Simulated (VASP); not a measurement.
# Li2Pt (P6/mmm) in VASP: further runs, part 2 of 2

VASP 6.6.1. The steps go on from the part before.

**4. Relaxation of cell and atoms, LDA, target pressure 20 GPa, at which the enthalpy is minimised**

INCAR

```
PREC = Accurate
ENCUT = 600
EDIFF = 1E-6
ISMEAR = 0
SIGMA = 0.15
LREAL = F
LASPH = T
NELM = 100
ALGO = Normal
ISIF = 3
LWAVE = F
LCHARG = F
GGA = CA
IBRION = 2
NSW = 80
EDIFFG = -0.01
PSTRESS = 200.0
```

KPOINTS

```
regular mesh
0
Gamma
  9 9 12
```

POSCAR

```
Li2Pt
1.0
    4.1860000000      0.0000000000      0.0000000000
   -2.0930000000      3.6251820000      0.0000000000
    0.0000000000      0.0000000000      2.6610000000
Li Pt
2 1
Direct
    0.3333333333      0.6666666667      0.5000000000
    0.6666666667      0.3333333333      0.5000000000
    0.0000000000      0.0000000000      0.0000000000
```

Potentials or basis: VASP PAW LDA potentials, release 64 (Li_sv, Pt).

The run is started by

```sh
> cat potpaw_LDA.64/Li_sv/POTCAR potpaw_LDA.64/Pt/POTCAR > POTCAR
> mpirun -np 1 vasp_std > vasp.out
```

OUTCAR:

```text
PREC = Accurate
   ENCUT = 600
   EDIFF = 1E-6
   ISMEAR = 0
   LREAL = F
   LASPH = T
   NELM = 100
   ISIF = 3
   GGA = CA
   IBRION = 2
   NSW = 80
   EDIFFG = -0.01
   PSTRESS = 200.0

 ion  position               nearest neighbor table
   1  0.333  0.667  0.500-   2 2.42   2 2.42   2 2.42   3 2.76   3 2.76   3 2.76   3 2.76   3 2.76
                             3 2.76
   2  0.667  0.333  0.500-   1 2.42   1 2.42   1 2.42   3 2.76   3 2.76   3 2.76   3 2.76   3 2.76
                             3 2.76
   3  0.000  0.000  0.000-   1 2.76   1 2.76   2 2.76   2 2.76   1 2.76   2 2.76   1 2.76   2 2.76
                             2 2.76   2 2.76   1 2.76   1 2.76

  LATTYP: Found a hexagonal cell.
 ALAT       =     4.1860000000
 C/A-ratio  =     0.6356903966

  Lattice vectors:

 A1 = (   4.1860000000,   0.0000000000,   0.0000000000)
[... 511 lines left out ...]
  band No.  band energies     occupation
      1     -37.0386      2.00000
      2     -36.7087      2.00000
      3       0.1044      2.00000
      4       2.3308      2.00000
      5       3.3937      2.00000
      6       3.3937      2.00000
      7       6.6216      2.00000
      8       6.6216      2.00000
      9      12.7600      0.00000
     10      12.7600      0.00000
     11      15.8078      0.00000
     12      15.8078      0.00000
[... 331 lines left out ...]
 k-point    24 :       0.3333    0.3333    0.0833
  band No.  band energies     occupation
      1     -36.8684      2.00000
      2     -36.8684      2.00000
      3       1.0880      2.00000
      4       3.9985      2.00000
      5       3.9985      2.00000
      6       4.4765      2.00000
      7       5.7824      2.00000
      8       5.7824      2.00000
      9       7.8575      0.00000
     10       7.8575      0.00000
     11      18.2424      0.00000
     12      20.3871      0.00000

 [... further k-points ...]

------------------------ aborting loop because EDIFF is reached ----------------------------------------

  FORCE on cell =-STRESS in cart. coord.  units (eV):
  Direction    XX          YY          ZZ          XY          YZ          ZX
  --------------------------------------------------------------------------------------
  -------------------------------------------------------------------------------------
  Total        3.9204272      3.9204263      3.8881418      0.0000000      0.0000000      0.0000000
  in kB      200.7996340    200.7995884    199.1460114      0.0000000      0.0000000      0.0000000
  external PRESSURE =       0.2484113 kB  Pullay stress =     200.0000000 kB
[... 22 lines left out ...]
  energy  without entropy=      -12.8190207141  energy(sigma->0) =      -12.82570180

  enthalpy is  TOTEN    =        -8.9275677919 eV   P V=        3.9048150961

 reached required accuracy - stopping structural energy minimisation
```

CONTCAR:

```text
Li2Pt
   1.00000000000000
     3.7301449221584684    0.0000000000000000    0.0000000000000000
    -1.8650724610792342    3.2303998951162813    0.0000000000000000
     0.0000000000000000   -0.0000000000000000    2.5959664040438386
  Li              Pt
     2     1
Direct
     0.3333333332999970    0.6666666667000030    0.5000000000000000
     0.6666666667000030    0.3333333332999970    0.5000000000000000
     0.0000000000000000    0.0000000000000000    0.0000000000000000

  0.00000000E+00  0.00000000E+00  0.00000000E+00
  0.00000000E+00  0.00000000E+00  0.00000000E+00
  0.00000000E+00  0.00000000E+00  0.00000000E+00
```

It took 1.9 min on 1 thread of Intel Xeon 6975P-C (Granite Rapids), shared host; peak memory 0.21 GiB.

What came out:

* Free energy: -12.8324 eV
* Relaxed volume: 10.43 Å³/atom
* Relaxed cell: a = 3.730 Å, b = 3.730 Å, c = 2.596 Å, α = 90.00°, β = 90.00°, γ = 120.00°
* Space group after relaxing (to 0.1 Å): P6/mmm (No. 191)
* Energy change on relaxing (the run minimises the enthalpy): +105.3 meV/atom
* Ionic steps: 9
* Pressure after relaxing: 20.0 GPa
* Band gap on the k mesh: zero (bands 8 and 9 overlap by 1.76 eV)

Stress tensor (GPa, compression positive):
```
20.08  0.00  0.00
 0.00 20.08  0.00
 0.00  0.00 19.91
```

Step by step:
| step | energy change (eV) | largest force (eV/Å) | pressure (GPa) | volume (Å³) |
| --- | --- | --- | --- | --- |
| 1 | 0.0000 | 0.0000 | -4.38 | 40.38 |
| 2 | 0.8099 | 0.0000 | 39.17 | 29.55 |
| 3 | 0.2679 | 0.0000 | 19.71 | 32.55 |
| 4 | 0.2697 | 0.0000 | 19.82 | 31.81 |
| 5 | 0.3168 | 0.0000 | 20.37 | 31.28 |
| 6 | 0.3231 | 0.0000 | 20.46 | 31.23 |
| 7 | 0.3266 | 0.0000 | 20.49 | 31.20 |
| 8 | 0.3070 | 0.0000 | 19.64 | 31.35 |
| 9 | 0.3160 | 0.0000 | 20.02 | 31.28 |

Final structure:
```
Li Pt
1.0
     3.73014    0.00000    0.00000
    -1.86507    3.23040    0.00000
     0.00000    0.00000    2.59597
Li Pt
2 1
Direct
  0.33333 0.66667 0.50000
  0.66667 0.33333 0.50000
  0.00000 0.00000 0.00000
```

Caveat: the cutoff is under 1.25 times the usual one of these potentials, so pressure, stress and relaxed cells hold a basis-set (Pulay) error; the cell is relaxed towards a set pressure, so the run minimises the enthalpy, not the energy; the volume moved by over 15 % at a fixed basis, so the end points are rough; spin-orbit coupling is left out, which moves the levels of the heavy elements.

**5. The runs side by side**

```tsv
cell	gap on the mesh (eV)	pressure (GPa)
relaxed to 5 GPa	none	5.1
relaxed to 10 GPa	none	10.0
relaxed to 20 GPa	none	20.0
```

Alike in all rows: task relaxation of cell and atoms; level LDA; potentials or basis VASP PAW LDA potentials, release 64 (Li_sv, Pt); no spin polarisation; k mesh 9 × 9 × 12; cutoff (eV) 600; smearing gaussian 0.15 eV.

Caveats: the cutoff is under 1.25 times the usual one of these potentials, so pressure, stress and relaxed cells hold a basis-set (Pulay) error; the cell is relaxed towards a set pressure, so the run minimises the enthalpy, not the energy; spin-orbit coupling is left out, which moves the levels of the heavy elements; the volume moved by over 15 % at a fixed basis, so the end points are rough (at least some runs).

Total energies depend on the potentials used, so only differences within one code and one set of settings carry meaning.
